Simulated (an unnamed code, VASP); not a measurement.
## Ti3Nb in VASP and in the unnamed code

```
CELL_PARAMETERS angstrom
3.92887 0.00000 0.00000
0.00000 3.92887 0.00000
0.00000 0.00000 3.92887
ATOMIC_POSITIONS crystal
Ti 0.00000 0.50000 0.50000
Ti 0.50000 0.00000 0.50000
Ti 0.50000 0.50000 0.00000
Nb 0.00000 0.00000 0.00000
```

Change from the starting cell: strain -0.025 along x and y, -0.025 along z, atoms carried along.

Alike in both runs: task single point; functional LDA; k mesh 12 × 12 × 12; occupations gaussian, width 0.15 eV; no spin polarisation.

|  | VASP | unnamed code |
| --- | --- | --- |
| version | VASP 6.6.1 | unnamed code |
| potentials or method | VASP PAW LDA potentials, release 64 (Ti_sv, Nb_sv) | scalar-relativistic, plane waves, PAW |
| plane-wave cutoff (eV) | 590 | 420 |
| valence electrons in the cell | 49 | 49 |

The unnamed code gave:

```
gap on the k mesh at the Fermi level (eV) : none
pressure (GPa)                            : 12.1
```

Problem. Estimate VASP's values.

Solution. gap on the k mesh at the Fermi level (eV): none; pressure (GPa): 11.9.

LDA's correlation is that of Perdew and Zunger in VASP and of Perdew and Wang (1992) in the unnamed code. A gap of «none» marks a metal or a gap that the smearing closes.
